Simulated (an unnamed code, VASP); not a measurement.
Two plane-wave programs on MnS

```
Mn S
1.0
     3.56871    0.00000    0.00000
    -1.78435    3.09059    0.00000
     0.00000    0.00000    3.48288
Mn S
1 1
Direct
  0.00000 0.00000 0.00000
  0.66667 0.33333 0.50000
```

Alike in both runs: task single point; functional PBE; k mesh 6 × 6 × 6; occupations gaussian, width 0.05 eV; collinear spin; Hubbard terms Mn d U = 7.0 eV.

|  | VASP | unnamed code |
| --- | --- | --- |
| version | VASP 6.6.1 | unnamed code |
| potentials or method | VASP PAW PBE potentials, release 64 (Mn_pv, S) | scalar-relativistic, plane waves, PAW |
| plane-wave cutoff (eV) | 500 | 420 |
| valence electrons in the cell | 19 | 21 |

The unnamed code gave:

| Item | Value |
| --- | --- |
| gap on the k mesh at the Fermi level (eV) | 0.27 |
| least direct gap on the mesh (eV) | 0.48 |
| pressure (GPa) | 1.6 |
| traceless stress, the component that is largest in VASP (GPa) | -6.85 |
| net moment per atom (μB) | 2.50 |
| size of the moment on the site where the two differ most (μB) | 4.62 |

Q: Estimate VASP's values.

A: gap on the k mesh at the Fermi level (eV): 0.41; least direct gap on the mesh (eV): 0.69; pressure (GPa): 0.5; traceless stress, the component that is largest in VASP (GPa): -6.93; net moment per atom (μB): 2.50; size of the moment on the site where the two differ most (μB): 4.69.

Site moments also hang on the region over which each program counts them. The programs project onto different local orbitals, so the same U acts differently, and such runs can settle in different states. VASP's potentials hold 19 valence electrons a cell and the unnamed code's 21, so a difference there can come from the potentials and not from the codes.

Cost of the runs:

|  | VASP | unnamed code |
| --- | --- | --- |
| wall time | not given | 5.4 s |
| run on | 1 core | 2 threads |
| processor | Intel Xeon 8259CL | Arm Neoverse V1 |
| launch command | `mpirun -np 1 vasp_std > vasp.out` | `dft run input.yaml --threads 2 --pin off --max-ram 3072MiB --backend cpu --events-out ev --progress --plain --runs-dir out` |

Each run was timed once on a host shared with other jobs, which can slow it. A time includes anything else that the run computed. The unnamed code was a development build. These times show the scale of the cost.
